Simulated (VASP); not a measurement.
# Sb (P-3m1) in VASP: further runs

The runs below take Sb through single point, relaxation of cell and atoms, with LDA, PBE.

All numbers are computed with VASP 6.6.1; they aren't measurements. Logs are shortened: lines on timing, memory, paths and dates and some standing lists are left out, and cuts for length are marked.

## 1. The cell of the first run

It takes space group P-3m1 (No. 164, trigonal). Conventional cell: a = 4.252 Å, b = 4.252 Å, c = 9.706 Å, α = 90.00°, β = 90.00°, γ = 120.00°. Sb (site symmetry 3m) has 3 Sb at 2.92 Å within 3.8 Å. Sb (site symmetry 3m) has 6 Sb at 2.92 to 3.48 Å within 3.8 Å.

## 2. Single point, LDA

Input file INCAR:

```
SYSTEM = Sb
PREC = Accurate ; ENCUT = 520
EDIFF = 1E-7 ; ISMEAR = 0
SIGMA = 0.1 ; LREAL = .False.
LASPH = .True. ; NELM = 60
ALGO = Fast ; ISIF = 2
LWAVE = .False. ; LCHARG = .True.
LELF = .True. ; LVHAR = .True.
NBANDS = 18
```

Input file KPOINTS:

```
regular mesh
0
Gamma
  12 12 6
  0 0 0
```

Input file POSCAR:

```
Sb
1.0
    4.2524400684     -0.0000000289      0.0000000000
   -2.1262200092      3.6827211418      0.0000000000
    0.0000000000      0.0000000000      9.7057662000
Sb
4
Direct
    0.0000000000      0.0000000000      0.7892080000
    0.0000000000      0.0000000000      0.2107920000
    0.3333333333      0.6666666667      0.6269890000
    0.6666666667      0.3333333333      0.3730110000
```

Potentials or basis: VASP PAW LDA potentials, release 64 (Sb).

Command:

```console
$ cat potpaw_LDA.64/Sb/POTCAR > POTCAR
$ mpirun -np 1 vasp_std > vasp.out
```

OUTCAR:

```text
SYSTEM = Sb
   PREC = Accurate
   ENCUT = 520
   EDIFF = 1E-7
   ISMEAR = 0
   LREAL = .False.
   LASPH = .True.
   NELM = 60
   ISIF = 2

 ion  position               nearest neighbor table
   1  0.000  0.000  0.789-   3 2.92   3 2.92   3 2.92
   2  0.000  0.000  0.211-   4 2.92   4 2.92   4 2.92
   3  0.333  0.667  0.627-   1 2.92   1 2.92   1 2.92   4 3.48   4 3.48   4 3.48
   4  0.667  0.333  0.373-   2 2.92   2 2.92   2 2.92   3 3.48   3 3.48   3 3.48

  LATTYP: Found a hexagonal cell.
 ALAT       =     4.2524400684
 C/A-ratio  =     2.2823992917

  Lattice vectors:

 A1 = (   4.2524400684,  -0.0000000289,   0.0000000000)
 A2 = (  -2.1262200092,   3.6827211418,   0.0000000000)
 A3 = (   0.0000000000,   0.0000000000,   9.7057662000)

Analysis of symmetry for initial positions (statically):
=====================================================================
 Subroutine PRICEL returns:
 Original cell was already a primitive cell.

 Routine SETGRP: Setting up the symmetry group for a
 hexagonal supercell.

 Subroutine GETGRP returns: Found 12 space group operations
 (whereof 12 operations were pure point group operations)
 out of a pool of 24 trial point group operations.

The static configuration has the point symmetry D_3d.

Analysis of symmetry for dynamics (positions and initial velocities):
=====================================================================
 Subroutine PRICEL returns:
 Original cell was already a primitive cell.

 Routine SETGRP: Setting up the symmetry group for a
 hexagonal supercell.

 Subroutine GETGRP returns: Found 12 space group operations
 (whereof 12 operations were pure point group operations)
 out of a pool of 24 trial point group operations.

The dynamic configuration has the point symmetry D_3d.

 Subroutine INISYM returns: Found 12 space group operations
 (whereof 12 operations are pure point group operations),
 and found     1 'primitive' translations

----------------------------------------------------------------------------------------

                                     Primitive cell

  volume of cell :     151.9976

  direct lattice vectors                    reciprocal lattice vectors
     4.252440068 -0.000000029  0.000000000     0.235159106  0.135769171  0.000000000
    -2.126220009  3.682721142  0.000000000     0.000000002  0.271538345  0.000000000
     0.000000000  0.000000000  9.705766200     0.000000000  0.000000000  0.103031536

  length of vectors
     4.252440068  4.252440068  9.705766200     0.271538345  0.271538345  0.103031536

  position of ions in fractional coordinates (direct lattice)
     0.000000000  0.000000000  0.789208000
     0.000000000  0.000000000  0.210792000
     0.333333333  0.666666667  0.626989000
     0.666666667  0.333333333  0.373011000

  ion indices of the primitive-cell ions
   primitive index   ion index
                 1           1
                 2           2
                 3           3
                 4           4

----------------------------------------------------------------------------------------

 KPOINTS: regular mesh

Automatic generation of k-mesh.
 Grid dimensions read from file:
 generate k-points for:   12   12    6

 Generating k-lattice:

  Cartesian coordinates                     Fractional coordinates (reciprocal lattice)
     0.019596592  0.011314098  0.000000000     0.083333333  0.000000000  0.000000000
     0.000000000  0.022628195  0.000000000     0.000000000  0.083333333  0.000000000
     0.000000000  0.000000000  0.017171923     0.000000000  0.000000000  0.166666667

  Length of vectors
     0.022628195  0.022628195  0.017171923

  Shift w.r.t. Gamma in fractional coordinates (k-lattice)
     0.000000000  0.000000000  0.000000000

 Subroutine IBZKPT returns following result:
 ===========================================

 Found    100 irreducible k-points:

 Following reciprocal coordinates:
            Coordinates               Weight
  0.000000  0.000000  0.000000      1.000000
  0.083333  0.000000  0.000000      6.000000
  0.166667  0.000000  0.000000      6.000000
  0.250000  0.000000  0.000000      6.000000
  0.333333  0.000000  0.000000      6.000000
  0.416667 -0.000000  0.000000      6.000000
[... 16 lines left out ...]
  0.166667  0.000000  0.166667      6.000000
  0.000000  0.166667  0.166667      6.000000
 [... further k-points ...]
   k-points           NKPTS =    100   k-points in BZ     NKDIM =    100   number of bands    NBANDS=     18
   number of dos      NEDOS =    301   number of ions     NIONS =      4
   total plane-waves  NPLWV =  73728
   dimension x,y,z NGX =    32 NGY =   32 NGZ =   72
   dimension x,y,z NGXF=    64 NGYF=   64 NGZF=  144
   ions per type =               4
   NGX,Y,Z   is equivalent  to a cutoff of  12.51, 12.51, 12.33 a.u.
   NGXF,Y,Z  is equivalent  to a cutoff of  25.02, 25.02, 24.67 a.u.
 SYSTEM =  Sb
   PREC   = accura    normal or accurate (medium, high low for compatibility)
   ISTART =      0    job   : 0-new  1-cont  2-samecut
   ICHARG =      2    charge: 1-file 2-atom 10-const
   ISPIN  =      1    spin polarized calculation?
   LNONCOLLINEAR =      F non collinear calculations
   LSORBIT =      F    spin-orbit coupling
   LASPH  =      T    aspherical Exc in radial PAW
   ENCUT  =  520.0 eV  38.22 Ry    6.18 a.u.   7.91  7.91 18.05*2*pi/ulx,y,z
   NELM   =     60;   NELMIN=  2; NELMDL= -5     # of ELM steps
   EDIFF  = 0.1E-06   stopping-criterion for ELM
   LREAL  =      F    real-space projection
   EDIFFG = 0.1E-05   stopping-criterion for IOM
   NSW    =      0    number of steps for IOM
   IBRION =     -1    ionic relax: 0-MD 1-quasi-New 2-CG
   NFREE  =      0    steps in history (QN), initial steepest desc. (CG)
   ISIF   =      2    stress and relaxation
   ISYM   =      2    0-nonsym 1-usesym 2-fastsym
   POTIM  = 0.5000    time-step for ionic-motion
   TEBEG  =    0.0;   TEEND  =   0.0 temperature during run
   PSTRESS=    0.0 pullay stress
   NELECT =      20.0000    total number of electrons
   NUPDOWN=      -1.0000    fix difference up-down
   EMIN   =  10.00;   EMAX   =-10.00  energy-range for DOS
   EFERMI =   0.00;   METHOD = LEGACY
   ISMEAR =     0;   SIGMA  =   0.10  broadening in eV -4-tet -1-fermi 0-gaus
   EFERMI_NEDOS =   21; number of points for ismear=-14 and -15
   IALGO  =     68    algorithm
   IMIX   =      4    mixing-type and parameters
     AMIX     =   0.40;   BMIX     =  1.00
     AMIX_MAG =   1.60;   BMIX_MAG =  1.00
  volume/ion in A,a.u.               =      38.00       256.43
  Fermi-wavevector in a.u.,A,eV,Ry     =   0.832669  1.573517  9.433438  0.693338
  Thomas-Fermi vector in A             =   1.945764
   LORBIT       =      0    0 simple, 1 ext, 2 COOP (PROOUT), +10 PAW based schemes
   GGA     = CA    functional components
   LHFCALC =     F    Hartree Fock is set to
   AEXX    =    0.0000 exact exchange contribution
   IVDW    =     0    specifies the selected vdW correction
   LEPSILON=     F    determine dielectric tensor
   LRPA    =     F    only Hartree local field effects (RPA)
 non-spin polarized calculation
 RMM-DIIS sequential band-by-band and
 Gauss-broadening in eV      SIGMA  =   0.10
  energy-cutoff  :      520.00
  volume of cell :      152.00
 maximum number of plane-waves:      4130
   NGX = 15   NGY = 15   NGZ = 37

 number of electron      19.9999999 magnetization

 Free energy of the ion-electron system (eV)
  ---------------------------------------------------
  ext. energy  EPLUGINS =         0.00000000
  ---------------------------------------------------
  free energy    TOTEN  =       -18.67217928 eV

  energy without entropy =      -18.66912117  energy(sigma->0) =      -18.67065023

 E-fermi :   4.8689     XC(G=0):  -8.5799

 val. band max:        4.8397649562   @ k =   0.0833   0.0833   0.1667
 cond. band min:       4.8894206760   @ k =   0.0833   0.0833   0.0000
 fundamental gap:      0.0496557198
 Fermi energy:         4.8689293321

 k-point     1 :       0.0000    0.0000    0.0000
  band No.  band energies     occupation
      1      -7.4368      2.00000
      2      -6.8018      2.00000
      3      -3.2325      2.00000
      4      -1.2181      2.00000
      5       2.5747      2.00000
      6       3.5039      2.00000
[... 10 lines left out ...]
     17      10.1407      0.00000
     18      10.3037      0.00000

 k-point     2 :       0.0833    0.0000    0.0000
  band No.  band energies     occupation
      1      -7.3680      2.00000
      2      -6.7361      2.00000
      3      -3.2133      2.00000
      4      -1.3081      2.00000
      5       2.5621      2.00000
      6       2.8351      2.00000
[... 10 lines left out ...]
     17       9.8299      0.00000
     18      10.2385      0.00000

 k-point     3 :       0.1667    0.0000    0.0000
  band No.  band energies     occupation
      1      -7.1633      2.00000
      2      -6.5418      2.00000
      3      -3.1795      2.00000
      4      -1.6039      2.00000
      5       1.6823      2.00000
      6       2.5310      2.00000
[... 10 lines left out ...]
     17       9.2998      0.00000
     18      10.2972      0.00000

 k-point     4 :       0.2500    0.0000    0.0000
  band No.  band energies     occupation
      1      -6.8291      2.00000
      2      -6.2304      2.00000
      3      -3.2142      2.00000
      4      -2.1182      2.00000
      5       0.8143      2.00000
      6       2.2156      2.00000
[... 10 lines left out ...]
     17       9.0817      0.00000
     18      10.4369      0.00000

 k-point     5 :       0.3333    0.0000    0.0000
  band No.  band energies     occupation
      1      -6.3810      2.00000
      2      -5.8328      2.00000
      3      -3.4530      2.00000
      4      -2.7461      2.00000
      5       0.3114      2.00000
      6       2.0767      2.00000
[... 10 lines left out ...]
     17       9.2440      0.00000
     18      10.5211      0.00000

 k-point     6 :       0.4167   -0.0000    0.0000
  band No.  band energies     occupation
      1      -5.8611      2.00000
      2      -5.4520      2.00000
      3      -3.8876      2.00000
      4      -3.3215      2.00000
      5       0.2114      2.00000
      6       1.6794      2.00000
[... 10 lines left out ...]
     17       9.0657      0.00000
     18      10.5835      0.00000

 k-point     7 :       0.5000    0.0000    0.0000
  band No.  band energies     occupation
      1      -5.4248      2.00000
      2      -5.4227      2.00000
      3      -4.1204      2.00000
      4      -3.6162      2.00000
      5       0.2685      2.00000
      6       1.4163      2.00000
[... 10 lines left out ...]
     17       8.9190      0.00000
     18      10.6454      0.00000

 k-point     8 :       0.0833    0.0833    0.0000
  band No.  band energies     occupation
      1      -7.2312      2.00000
      2      -6.6060      2.00000
      3      -3.1862      2.00000
      4      -1.5014      2.00000
      5       1.9960      2.00000
      6       2.6534      2.00000
[... 10 lines left out ...]
     17       9.3742      0.00000
     18      10.2103      0.00000
[... 229 lines left out ...]
     17      10.5273      0.00000
     18      10.6060      0.00000

 k-point    20 :       0.0000    0.0000    0.1667
  band No.  band energies     occupation
      1      -7.4293      2.00000
      2      -6.8158      2.00000
      3      -3.1797      2.00000
      4      -1.3165      2.00000
      5       2.7375      2.00000
      6       3.4940      2.00000
[... 10 lines left out ...]
     17       9.7360      0.00000
     18      10.6338      0.00000

 k-point    21 :       0.0833    0.0000    0.1667
  band No.  band energies     occupation
      1      -7.3604      2.00000
      2      -6.7500      2.00000
      3      -3.1617      2.00000
      4      -1.3956      2.00000
      5       2.6405      2.00000
      6       2.7514      2.00000
[... 10 lines left out ...]
     17       9.8117      0.00000
     18      10.1508      0.00000

 k-point    22 :       0.0000    0.0833    0.1667
  band No.  band energies     occupation
      1      -7.3604      2.00000
      2      -6.7501      2.00000
      3      -3.1608      2.00000
      4      -1.3984      2.00000
      5       2.5961      2.00000
      6       2.9569      2.00000
[... 10 lines left out ...]
     17       9.7098      0.00000
     18      10.2901      0.00000

 k-point    23 :       0.1667    0.0000    0.1667
  band No.  band energies     occupation
      1      -7.1558      2.00000
      2      -6.5555      2.00000
      3      -3.1346      2.00000
      4      -1.6590      2.00000
      5       1.6827      2.00000
      6       2.2706      2.00000
[... 10 lines left out ...]
     17       9.3883      0.00000
     18      10.1063      0.00000

 k-point    24 :       0.0000    0.1667    0.1667
  band No.  band energies     occupation
      1      -7.1554      2.00000
      2      -6.5563      2.00000
      3      -3.1263      2.00000
      4      -1.6787      2.00000
      5       1.6914      2.00000
      6       2.4217      2.00000
[... 10 lines left out ...]
     17       9.3745      0.00000
     18      10.2625      0.00000

 [... further k-points ...]

------------------------ aborting loop because EDIFF is reached ----------------------------------------

  FORCE on cell =-STRESS in cart. coord.  units (eV):
  Direction    XX          YY          ZZ          XY          YZ          ZX
  --------------------------------------------------------------------------------------
  -------------------------------------------------------------------------------------
  Total       -2.5618353     -2.5618353     -2.3736685      0.0000000     -0.0000000      0.0000000
  in kB      -27.0038033    -27.0038033    -25.0203739      0.0000000     -0.0000000      0.0000000
  external PRESSURE =     -26.3426602 kB  Pullay stress =       0.0000000 kB

 VOLUME and BASIS-vectors are now :
 -----------------------------------------------------------------------------
  energy-cutoff  :      520.00
  volume of cell :      152.00
      direct lattice vectors                 reciprocal lattice vectors
     4.252440068 -0.000000029  0.000000000     0.235159106  0.135769171  0.000000000
    -2.126220009  3.682721142  0.000000000     0.000000002  0.271538345  0.000000000
     0.000000000  0.000000000  9.705766200     0.000000000  0.000000000  0.103031536

 POSITION                                       TOTAL-FORCE (eV/Angst)
 -----------------------------------------------------------------------------------
      0.00000      0.00000      7.65987         0.000000      0.000000     -0.252048
      0.00000      0.00000      2.04590         0.000000     -0.000000      0.252048
      0.00000      2.45515      6.08541         0.000000     -0.000000      0.080238
      2.12622      1.22757      3.62036        -0.000000      0.000000     -0.080238
 -----------------------------------------------------------------------------------
    total drift:                               -0.000000     -0.000000     -0.000000

  FREE ENERGIE OF THE ION-ELECTRON SYSTEM (eV)
  ---------------------------------------------------
  free  energy   TOTEN  =       -18.6721792834 eV

  energy  without entropy=      -18.6691211684  energy(sigma->0) =      -18.67065023
```

Run time: 6.5 min. Hardware: 1 thread of AMD EPYC 9755, shared host; peak memory 0.3 GiB.

What came out:

| Item | Value |
| --- | --- |
| Free energy | -18.6722 eV |
| Pressure | -2.6 GPa |
| Largest force | 0.252 eV/Å |
| Band gap on the k mesh | zero (bands 10 and 11 overlap by 0.35 eV) |

Forces in eV/Å, atoms in the order of the input:
```
Sb   0.000  0.000 -0.252
Sb   0.000  0.000  0.252
Sb   0.000  0.000  0.080
Sb   0.000  0.000 -0.080
```

Caveat: spin-orbit coupling is left out, which moves the levels of the heavy elements.

## 3. Relaxation of cell and atoms, PBE

Input file INCAR:

```
PREC     = Accurate       # precision mode
ENCUT    = 600            # plane-wave cutoff, eV
EDIFF    = 1E-6           # SCF threshold, eV
ISMEAR   = 0              # smearing method
SIGMA    = 0.01           # smearing width, eV
LREAL    = F              # projectors in reciprocal space
LASPH    = T              # aspherical terms in the spheres
NELM     = 100            # most SCF steps
ALGO     = Fast           # electronic algorithm
ISIF     = 3              # what is computed and relaxed
LWAVE    = F              # write WAVECAR
LCHARG   = F              # write CHGCAR
GGA      = PE             # functional
IBRION   = 2              # ionic algorithm
NSW      = 100            # ionic steps
EDIFFG   = -0.01          # ionic threshold
```

Input file KPOINTS:

```
regular mesh
0
Gamma
  12 12 4
```

Input file POSCAR:

```
Sb
1.0
    4.2524401000      0.0000000000      0.0000000000
   -2.1262200000      3.6827211000      0.0000000000
    0.0000000000      0.0000000000      9.7057662000
Sb
4
Direct
    0.0000000000      0.0000000000      0.7892080000
    0.0000000000      0.0000000000      0.2107920000
    0.3333333000      0.6666667000      0.6269890000
    0.6666667000      0.3333333000      0.3730110000
```

Potentials or basis: VASP PAW PBE potentials, release 64 (Sb).

Command:

```console
$ cat potpaw_PBE.64/Sb/POTCAR > POTCAR
$ mpirun -np 1 vasp_std > vasp.out
```

Wall time 11 min (1 thread of AMD EPYC 9755, shared host); peak memory 0.39 GiB.

The run converged. Its results:

```yaml
Free_energy: -16.3304 eV
Relaxed_volume: 37.94 Å³/atom
Relaxed_cell: a = 4.251 Å, b = 4.251 Å, c = 9.698 Å, α = 90.00°, β = 90.00°, γ = 120.00°
Space_group_after_relaxing_to_0.1_Å: P-3m1 (No. 164)
Energy_gained_by_relaxing: 0.1 meV/atom
Ionic_steps: 6
Pressure_after_relaxing: 0.0 GPa
Band_gap_on_the_k_mesh: zero (bands 10 and 11 overlap by 0.33 eV)
```

Forces on the atoms (eV/Å):
```
Sb   0.000  0.000  0.002
Sb   0.000  0.000 -0.002
Sb   0.000  0.000 -0.002
Sb   0.000  0.000  0.002
```

Step by step:
```
step  energy change (eV)  largest force (eV/Å)  pressure (GPa)  volume (Å³)
   1              0.0000                0.0660            0.09       152.00
   2             -0.0003                0.0109           -0.12       152.48
   3             -0.0003                0.0205           -0.06       152.33
   4             -0.0005                0.0116           -0.03       152.11
   5             -0.0005                0.0025            0.00       151.84
   6             -0.0006                0.0022            0.00       151.78
```

Final structure:
```cif
data_structure
_symmetry_space_group_name_H-M 'P 1'
_symmetry_Int_Tables_number 1
_cell_length_a 4.2510
_cell_length_b 4.2510
_cell_length_c 9.6982
_cell_angle_alpha 90.000
_cell_angle_beta 90.000
_cell_angle_gamma 120.000
_cell_volume 151.78
loop_
_atom_site_label
_atom_site_type_symbol
_atom_site_fract_x
_atom_site_fract_y
_atom_site_fract_z
_atom_site_occupancy
Sb1 Sb 0.00000 0.00000 0.78963 1
Sb2 Sb 0.00000 0.00000 0.21037 1
Sb3 Sb 0.33333 0.66667 0.62640 1
Sb4 Sb 0.66667 0.33333 0.37360 1
```

Levels at points of the mesh, in eV from the Fermi level:
```csv
k point,band 6,band 7,band 8,band 9,band 10,band 11,band 12,band 13,band 14
"(0.00, 0.00, 0.00)",-1.41,-1.41,-1.22,-1.22,-0.17,0.31,1.11,1.11,1.73
"(0.50, 0.00, 0.00)",-3.51,-3.04,-2.48,-2.32,-1.80,0.40,0.88,1.49,1.55
"(0.00, 0.00, 0.50)",-1.44,-1.40,-1.17,-1.17,-1.00,0.41,1.00,1.00,1.66
"(0.50, 0.00, 0.50)",-3.37,-3.15,-3.01,-2.38,-1.40,0.11,0.93,1.66,1.73
```

Caveat: spin-orbit coupling is left out, which moves the levels of the heavy elements.

The gap in the log of VASP goes by the Fermi energy; the results here count the filled bands.